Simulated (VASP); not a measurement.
# HgTe (R3m) in VASP: further runs

Runs on HgTe. Level: PBEsol. Tasks: single point.

Everything below comes from runs of VASP 6.6.1. Logs are shortened: lines on timing, memory, paths and dates and some standing lists are left out, and cuts for length are marked.

## Step 1: The cell of the first run

The structure is trigonal, space group R3m (No. 160). The conventional cell has a = 4.290 Å, b = 4.290 Å, c = 12.610 Å, α = 90.00°, β = 90.00°, γ = 120.00°. Hg (site symmetry 3m) has 4 Te at 2.69 to 3.15 Å within 3.5 Å. Within 3.5 Å of Te (site symmetry 3m) lie 4 Hg at 2.69 to 3.15 Å.

## Step 2: Single point, PBEsol

The input, INCAR:

```
ALGO = Normal ; EDIFF = 1E-6
ENCUT = 520 ; GGA = PS
ISIF = 2 ; ISMEAR = 0
LASPH = True ; LCHARG = False
LREAL = False ; LWAVE = False
NBANDS = 16 ; NELM = 60
PREC = Accurate ; SIGMA = 0.15
```

The input, KPOINTS:

```
k-points
0
Gamma
  14 14 14
```

The input, POSCAR:

```
HgTe
1.0
    0.4044572852      3.4378869243      3.4378869243
    3.4378869243      0.4044572852      3.4378869243
    3.4378869243      3.4378869243      0.4044572852
Hg Te
1 1
Direct
    0.0000000000      0.0000000000      0.0000000000
    0.7500000000      0.7500000000      0.7500000000
```

Potentials or basis: VASP PAW PBE potentials, release 64 (Hg, Te).

On the command line:

```
> cat potpaw_PBE.64/Hg/POTCAR potpaw_PBE.64/Te/POTCAR > POTCAR
> mpirun -np 1 vasp_std > vasp.out
```

OUTCAR:

```text
EDIFF = 1E-6
   ENCUT = 520
   GGA = PS
   ISIF = 2
   ISMEAR = 0
   LASPH = True
   LREAL = False
   NELM = 60
   PREC = Accurate

 ion  position               nearest neighbor table
   1  0.000  0.000  0.000-   2 2.69   2 2.69   2 2.69   2 3.15
   2  0.750  0.750  0.750-   1 2.69   1 2.69   1 2.69   1 3.15

  LATTYP: Found a trigonal (rhomboedric) cell.
 ALAT       =     4.8787005139
 COS(alpha) =     0.6134020619

  Lattice vectors:

 A1 = (   0.4044572852,   3.4378869243,   3.4378869243)
 A2 = (   3.4378869243,   0.4044572852,   3.4378869243)
 A3 = (   3.4378869243,   3.4378869243,   0.4044572852)

Analysis of symmetry for initial positions (statically):
=====================================================================
 Subroutine PRICEL returns:
 Original cell was already a primitive cell.

 Routine SETGRP: Setting up the symmetry group for a
 trigonal (rhombohedral) supercell.

 Subroutine GETGRP returns: Found  6 space group operations
 (whereof  6 operations were pure point group operations)
 out of a pool of 12 trial point group operations.

The static configuration has the point symmetry C_3v.

Analysis of symmetry for dynamics (positions and initial velocities):
=====================================================================
 Subroutine PRICEL returns:
 Original cell was already a primitive cell.

 Routine SETGRP: Setting up the symmetry group for a
 trigonal (rhombohedral) supercell.

 Subroutine GETGRP returns: Found  6 space group operations
 (whereof  6 operations were pure point group operations)
 out of a pool of 12 trial point group operations.

The dynamic configuration has the point symmetry C_3v.

 Subroutine INISYM returns: Found  6 space group operations
 (whereof  6 operations are pure point group operations),
 and found     1 'primitive' translations

----------------------------------------------------------------------------------------

                                     Primitive cell

  volume of cell :      66.9905

  direct lattice vectors                    reciprocal lattice vectors
     0.404457285  3.437886924  3.437886924    -0.173987150  0.155672713  0.155672713
     3.437886924  0.404457285  3.437886924     0.155672713 -0.173987150  0.155672713
     3.437886924  3.437886924  0.404457285     0.155672713  0.155672713 -0.173987150

  length of vectors
     4.878700514  4.878700514  4.878700514     0.280605623  0.280605623  0.280605623

  position of ions in fractional coordinates (direct lattice)
     0.000000000  0.000000000  0.000000000
     0.750000000  0.750000000  0.750000000

  ion indices of the primitive-cell ions
   primitive index   ion index
                 1           1
                 2           2

----------------------------------------------------------------------------------------

 KPOINTS: k-points

Automatic generation of k-mesh.
 Grid dimensions read from file:
 generate k-points for:   14   14   14

 Generating k-lattice:

  Cartesian coordinates                     Fractional coordinates (reciprocal lattice)
    -0.012427654  0.011119480  0.011119480     0.071428571  0.000000000  0.000000000
     0.011119480 -0.012427654  0.011119480     0.000000000  0.071428571  0.000000000
     0.011119480  0.011119480 -0.012427654     0.000000000  0.000000000  0.071428571

  Length of vectors
     0.020043259  0.020043259  0.020043259

  Shift w.r.t. Gamma in fractional coordinates (k-lattice)
     0.000000000  0.000000000  0.000000000

 Subroutine IBZKPT returns following result:
 ===========================================

 Found    288 irreducible k-points:

 Following reciprocal coordinates:
            Coordinates               Weight
  0.000000  0.000000  0.000000      1.000000
  0.071429  0.000000  0.000000      6.000000
  0.142857  0.000000  0.000000      6.000000
  0.214286  0.000000  0.000000      6.000000
  0.285714 -0.000000 -0.000000      6.000000
  0.357143  0.000000  0.000000      6.000000
[... 16 lines left out ...]
  0.214286  0.142857  0.000000     12.000000
  0.285714  0.142857  0.000000     12.000000
 [... further k-points ...]
   k-points           NKPTS =    288   k-points in BZ     NKDIM =    288   number of bands    NBANDS=     16
   number of dos      NEDOS =    301   number of ions     NIONS =      2
   total plane-waves  NPLWV =  46656
   dimension x,y,z NGX =    36 NGY =   36 NGZ =   36
   dimension x,y,z NGXF=    72 NGYF=   72 NGZF=   72
   ions per type =               1   1
   NGX,Y,Z   is equivalent  to a cutoff of  12.27, 12.27, 12.27 a.u.
   NGXF,Y,Z  is equivalent  to a cutoff of  24.53, 24.53, 24.53 a.u.
 SYSTEM =  unknown system
   PREC   = accura    normal or accurate (medium, high low for compatibility)
   ISTART =      0    job   : 0-new  1-cont  2-samecut
   ICHARG =      2    charge: 1-file 2-atom 10-const
   ISPIN  =      1    spin polarized calculation?
   LNONCOLLINEAR =      F non collinear calculations
   LSORBIT =      F    spin-orbit coupling
   LASPH  =      T    aspherical Exc in radial PAW
   ENCUT  =  520.0 eV  38.22 Ry    6.18 a.u.   9.07  9.07  9.07*2*pi/ulx,y,z
   NELM   =     60;   NELMIN=  2; NELMDL= -5     # of ELM steps
   EDIFF  = 0.1E-05   stopping-criterion for ELM
   LREAL  =      F    real-space projection
   EDIFFG = 0.1E-04   stopping-criterion for IOM
   NSW    =      0    number of steps for IOM
   IBRION =     -1    ionic relax: 0-MD 1-quasi-New 2-CG
   NFREE  =      0    steps in history (QN), initial steepest desc. (CG)
   ISIF   =      2    stress and relaxation
   ISYM   =      2    0-nonsym 1-usesym 2-fastsym
   POTIM  = 0.5000    time-step for ionic-motion
   TEBEG  =    0.0;   TEEND  =   0.0 temperature during run
   PSTRESS=    0.0 pullay stress
   NELECT =      18.0000    total number of electrons
   NUPDOWN=      -1.0000    fix difference up-down
   EMIN   =  10.00;   EMAX   =-10.00  energy-range for DOS
   EFERMI =   0.00;   METHOD = LEGACY
   ISMEAR =     0;   SIGMA  =   0.15  broadening in eV -4-tet -1-fermi 0-gaus
   EFERMI_NEDOS =   21; number of points for ismear=-14 and -15
   IALGO  =     38    algorithm
   IMIX   =      4    mixing-type and parameters
     AMIX     =   0.40;   BMIX     =  1.00
     AMIX_MAG =   1.60;   BMIX_MAG =  1.00
  volume/ion in A,a.u.               =      33.50       226.04
  Fermi-wavevector in a.u.,A,eV,Ry     =   1.056399  1.996305 15.183815  1.115979
  Thomas-Fermi vector in A             =   2.191633
   LORBIT       =      0    0 simple, 1 ext, 2 COOP (PROOUT), +10 PAW based schemes
   GGA     = PS    functional components
   LHFCALC =     F    Hartree Fock is set to
   AEXX    =    0.0000 exact exchange contribution
   IVDW    =     0    specifies the selected vdW correction
   LEPSILON=     F    determine dielectric tensor
   LRPA    =     F    only Hartree local field effects (RPA)
 non-spin polarized calculation
 Gauss-broadening in eV      SIGMA  =   0.15
  energy-cutoff  :      520.00
  volume of cell :       66.99
 maximum number of plane-waves:      1820
   NGX = 19   NGY = 19   NGZ = 19

 number of electron      17.9999999 magnetization

 Free energy of the ion-electron system (eV)
  ---------------------------------------------------
  ext. energy  EPLUGINS =         0.00000000
  ---------------------------------------------------
  free energy    TOTEN  =        -4.03655466 eV

  energy without entropy =       -4.03567034  energy(sigma->0) =       -4.03611250

 E-fermi :   3.3618     XC(G=0):  -8.9623

 val. band max:        3.3291498306   @ k =   0.0000   0.0000   0.0000
 cond. band min:       3.4065872941   @ k =   0.0714   0.0714   0.0714
 fundamental gap:      0.0774374635
 Fermi energy:         3.3618014428

 k-point     1 :       0.0000    0.0000    0.0000
  band No.  band energies     occupation
      1      -9.1607      2.00000
      2      -4.5094      2.00000
      3      -4.5094      2.00000
      4      -4.2935      2.00000
      5      -3.8779      2.00000
      6      -3.8779      2.00000
[... 8 lines left out ...]
     15      12.3408      0.00000
     16      12.7749      0.00000

 k-point     2 :       0.0714    0.0000    0.0000
  band No.  band energies     occupation
      1      -9.1296      2.00000
      2      -4.5050      2.00000
      3      -4.4989      2.00000
      4      -4.2830      2.00000
      5      -3.8811      2.00000
      6      -3.8787      2.00000
[... 8 lines left out ...]
     15      11.8554      0.00000
     16      12.4037      0.00000

 k-point     3 :       0.1429    0.0000    0.0000
  band No.  band energies     occupation
      1      -9.0409      2.00000
      2      -4.4863      2.00000
      3      -4.4698      2.00000
      4      -4.2534      2.00000
      5      -3.8888      2.00000
      6      -3.8800      2.00000
[... 8 lines left out ...]
     15      11.5447      0.00000
     16      12.0397      0.00000

 k-point     4 :       0.2143    0.0000    0.0000
  band No.  band energies     occupation
      1      -8.9081      2.00000
      2      -4.4396      2.00000
      3      -4.4295      2.00000
      4      -4.2091      2.00000
      5      -3.8945      2.00000
      6      -3.8784      2.00000
[... 8 lines left out ...]
     15      11.2733      0.00000
     16      11.9860      0.00000
[... 324 lines left out ...]
 k-point    22 :       0.1429    0.1429    0.0000
  band No.  band energies     occupation
      1      -9.0210      2.00000
      2      -4.4924      2.00000
      3      -4.4591      2.00000
      4      -4.2362      2.00000
      5      -3.8977      2.00000
      6      -3.8701      2.00000
[... 8 lines left out ...]
     15      11.5165      0.00000
     16      12.7545      0.00000

 k-point    23 :       0.2143    0.1429    0.0000
  band No.  band energies     occupation
      1      -8.9305      2.00000
      2      -4.4696      2.00000
      3      -4.4284      2.00000
      4      -4.2015      2.00000
      5      -3.9029      2.00000
      6      -3.8668      2.00000
[... 8 lines left out ...]
     15      11.9902      0.00000
     16      12.6102      0.00000

 k-point    24 :       0.2857    0.1429    0.0000
  band No.  band energies     occupation
      1      -8.8030      2.00000
      2      -4.4214      2.00000
      3      -4.3802      2.00000
      4      -4.1591      2.00000
      5      -3.8992      2.00000
      6      -3.8613      2.00000
[... 8 lines left out ...]
     15      12.2358      0.00000
     16      12.6978      0.00000

 [... further k-points ...]
[... 5 lines left out ...]
  --------------------------------------------------------------------------------------
  -------------------------------------------------------------------------------------
  Total        1.7026866      1.7026866      1.7026866     -1.6687596     -1.6687596     -1.6687596
  in kB       40.7222980     40.7222980     40.7222980    -39.9108842    -39.9108842    -39.9108842
  external PRESSURE =      40.7222980 kB  Pullay stress =       0.0000000 kB

 VOLUME and BASIS-vectors are now :
 -----------------------------------------------------------------------------
  energy-cutoff  :      520.00
  volume of cell :       66.99
      direct lattice vectors                 reciprocal lattice vectors
     0.404457285  3.437886924  3.437886924    -0.173987150  0.155672713  0.155672713
     3.437886924  0.404457285  3.437886924     0.155672713 -0.173987150  0.155672713
     3.437886924  3.437886924  0.404457285     0.155672713  0.155672713 -0.173987150

 POSITION                                       TOTAL-FORCE (eV/Angst)
 -----------------------------------------------------------------------------------
      0.00000      0.00000      0.00000        -0.405617     -0.405617     -0.405617
      5.46017      5.46017      5.46017         0.405617      0.405617      0.405617
 -----------------------------------------------------------------------------------
    total drift:                                0.000057      0.000057      0.000056

  FREE ENERGIE OF THE ION-ELECTRON SYSTEM (eV)
  ---------------------------------------------------
  free  energy   TOTEN  =        -4.0365546593 eV

  energy  without entropy=       -4.0356703354  energy(sigma->0) =       -4.03611250
```

It took 2.9 min on 1 thread of AMD EPYC 9R45 (Zen 5), shared host; peak memory 0.42 GiB.

Results:

| Item | Value |
| --- | --- |
| Free energy | -4.0366 eV |
| Pressure | 4.1 GPa |
| Largest force | 0.703 eV/Å |
| Band gap on the k mesh | zero (filled and empty bands touch) |

Forces on the atoms (eV/Å):
```
Hg  -0.406 -0.406 -0.406
Te   0.406  0.406  0.406
```

Stress tensor (GPa, compression positive):
```
 4.07 -3.99 -3.99
-3.99  4.07 -3.99
-3.99 -3.99  4.07
```

Levels at points of the mesh, in eV from the Fermi level:
| k point | band 6 | band 7 | band 8 | band 9 | band 10 | band 11 | band 12 | band 13 |
| --- | --- | --- | --- | --- | --- | --- | --- | --- |
| (0.00, 0.00, 0.00) | -7.24 | -1.89 | -0.30 | -0.03 | -0.03 | 3.06 | 4.60 | 4.60 |
| (0.50, 0.00, 0.00) | -6.89 | -5.94 | -1.68 | -1.36 | 0.06 | 4.10 | 5.18 | 6.37 |
| (0.50, 0.50, 0.00) | -6.78 | -5.86 | -2.97 | -2.10 | 1.16 | 2.47 | 6.66 | 8.29 |
| (0.50, 0.50, 0.50) | -7.11 | -5.63 | -0.60 | -0.60 | 1.32 | 5.22 | 5.22 | 5.69 |

Caveat: the cell stands under pressure; semilocal functionals underestimate gaps, and a narrow one can read as zero; the PAW data sets were made with another functional, which shifts forces and pressure a little; spin-orbit coupling is left out, which moves the levels of the heavy elements.

## Step 3: Single point, PBEsol

The input, INCAR:

```
SYSTEM = HgTe
  PREC = Accurate
  ENCUT = 520
  EDIFF = 1E-6
  ISMEAR = 0
  SIGMA = 0.15
  LREAL = .False.
  LASPH = .True.
  NELM = 80
  ALGO = Normal
  ISIF = 2
  LWAVE = .False.
  LCHARG = .True.
  GGA = PS
  LELF = .True.
  LVHAR = .True.
  NBANDS = 16
```

The input, KPOINTS:

```
Automatic mesh
0
Gamma
  14 14 14
  0 0 0
```

The input, POSCAR:

```
HgTe
1.0
    1.2604283078      3.9613461103      3.9613461103
    3.9613461103      1.2604283078      3.9613461103
    3.9613461103      3.9613461103      1.2604283078
Hg Te
1 1
Direct
    0.0000000000      0.0000000000      0.0000000000
    0.7500000000      0.7500000000      0.7500000000
```

Potentials or basis: VASP PAW PBE potentials, release 64 (Hg, Te).

On the command line:

```
> cat potpaw_PBE.64/Hg/POTCAR potpaw_PBE.64/Te/POTCAR > POTCAR
> mpirun -np 1 vasp_std > vasp.out
```

Run time: 7 min. Hardware: 1 thread of AMD EPYC 9R45 (Zen 5), shared host; peak memory 0.52 GiB.

Results (log left out):

| Quantity | Value |
| --- | --- |
| Free energy | -2.4808 eV |
| Pressure | 14.1 GPa |
| Largest force | 2.405 eV/Å |
| Band gap on the k mesh | zero (bands 9 and 10 overlap by 1.08 eV) |

Forces on the atoms (eV/Å):
```
Hg  -1.389 -1.389 -1.389
Te   1.389  1.389  1.389
```

Stress tensor (GPa, compression positive):
```
14.05 -5.24 -5.24
-5.24 14.05 -5.24
-5.24 -5.24 14.05
```

Levels at points of the mesh, in eV from the Fermi level:
| k point | band 5 | band 6 | band 7 | band 8 | band 9 | band 10 | band 11 | band 12 | band 13 | band 14 |
| --- | --- | --- | --- | --- | --- | --- | --- | --- | --- | --- |
| (0.00, 0.00, 0.00) | -7.67 | -7.67 | -4.19 | -0.99 | 0.71 | 0.71 | 4.12 | 6.23 | 6.23 | 8.18 |
| (0.50, 0.00, 0.00) | -7.46 | -7.07 | -6.11 | -2.52 | -1.04 | -0.37 | 3.95 | 4.85 | 5.38 | 6.29 |
| (0.50, 0.50, 0.00) | -7.46 | -7.13 | -6.07 | -3.03 | -1.20 | 0.13 | 3.31 | 4.60 | 7.45 | 7.84 |
| (0.50, 0.50, 0.50) | -7.67 | -7.67 | -5.51 | 0.61 | 0.61 | 2.07 | 3.80 | 6.39 | 6.39 | 6.77 |

Caveat: the cell stands under pressure; the PAW data sets were made with another functional, which shifts forces and pressure a little; spin-orbit coupling is left out, which moves the levels of the heavy elements.

## Step 4: Single point, PBEsol

The input, INCAR:

```
PREC = Accurate ; ENCUT = 520
EDIFF = 1E-7 ; ISMEAR = 0
SIGMA = 0.15 ; LREAL = False
LASPH = True ; NELM = 60
ALGO = Normal ; ISIF = 2
LWAVE = False ; LCHARG = True
GGA = PS ; LELF = True
LVHAR = True ; NBANDS = 16
```

The input, KPOINTS:

```
regular mesh
0
Gamma
  14 14 14
```

The input, POSCAR:

```
HgTe
1.0
    0.1675657099      3.3094227696      3.3094227696
    3.3094227696      0.1675657099      3.3094227696
    3.3094227696      3.3094227696      0.1675657099
Hg Te
1 1
Direct
    0.0000000000      0.0000000000      0.0000000000
    0.7500000000      0.7500000000      0.7500000000
```

On the command line:

```
> cat potpaw_PBE.64/Hg/POTCAR potpaw_PBE.64/Te/POTCAR > POTCAR
> mpirun -np 1 vasp_std > vasp.out
```

It took 3.1 min on 1 thread of AMD EPYC 9R45 (Zen 5), shared host; peak memory 0.42 GiB.

Results (log left out):

| Property | Result |
| --- | --- |
| Free energy | -4.3029 eV |
| Pressure | 2.0 GPa |
| Largest force | 0.403 eV/Å |
| Band gap on the k mesh | zero (filled and empty bands touch) |

Forces on the atoms (eV/Å):
```
Hg  -0.232 -0.232 -0.232
Te   0.232  0.232  0.232
```

Stress tensor (GPa, compression positive):
```
 1.95 -1.95 -1.95
-1.95  1.95 -1.95
-1.95 -1.95  1.95
```

Levels at points of the mesh, in eV from the Fermi level:
| k point | band 5 | band 6 | band 7 | band 8 | band 9 | band 10 | band 11 | band 12 | band 13 | band 14 |
| --- | --- | --- | --- | --- | --- | --- | --- | --- | --- | --- |
| (0.00, 0.00, 0.00) | -7.06 | -7.06 | -1.16 | -0.25 | -0.10 | -0.10 | 3.49 | 4.27 | 4.27 | 6.18 |
| (0.50, 0.00, 0.00) | -7.04 | -6.75 | -5.80 | -1.35 | -1.25 | 0.32 | 4.47 | 4.98 | 6.52 | 7.64 |
| (0.50, 0.50, 0.00) | -7.00 | -6.60 | -5.71 | -2.71 | -2.30 | 1.54 | 2.27 | 7.57 | 8.62 | 8.94 |
| (0.50, 0.50, 0.50) | -7.04 | -6.80 | -5.69 | -0.91 | -0.91 | 0.83 | 5.01 | 5.01 | 6.38 | 7.48 |

Caveat: semilocal functionals underestimate gaps, and a narrow one can read as zero; the PAW data sets were made with another functional, which shifts forces and pressure a little; spin-orbit coupling is left out, which moves the levels of the heavy elements.

## Step 5: The runs side by side

```tsv
cell	gap on the mesh (eV)	pressure (GPa)	largest force (eV/Å)
a = 4.879 Å, angles 52.2°, 2 atoms	none	4.1	0.70
a = 5.742 Å, angles 38.9°, 2 atoms	none	14.1	2.41
a = 4.683 Å, angles 56.6°, 2 atoms	none	2.0	0.40
```

Alike in all rows: task single point; level PBEsol; potentials or basis VASP PAW PBE potentials, release 64 (Hg, Te); no spin polarisation; k mesh 14 × 14 × 14; cutoff (eV) 520; smearing gaussian 0.15 eV.

Caveats: the PAW data sets were made with another functional, which shifts forces and pressure a little; spin-orbit coupling is left out, which moves the levels of the heavy elements; the cell stands under pressure (at least some runs); semilocal functionals underestimate gaps, and a narrow one can read as zero (at least some runs).

Absolute energies hang on the potentials; compare differences alone.

The gap in the log of VASP goes by the Fermi energy; the results here count the filled bands.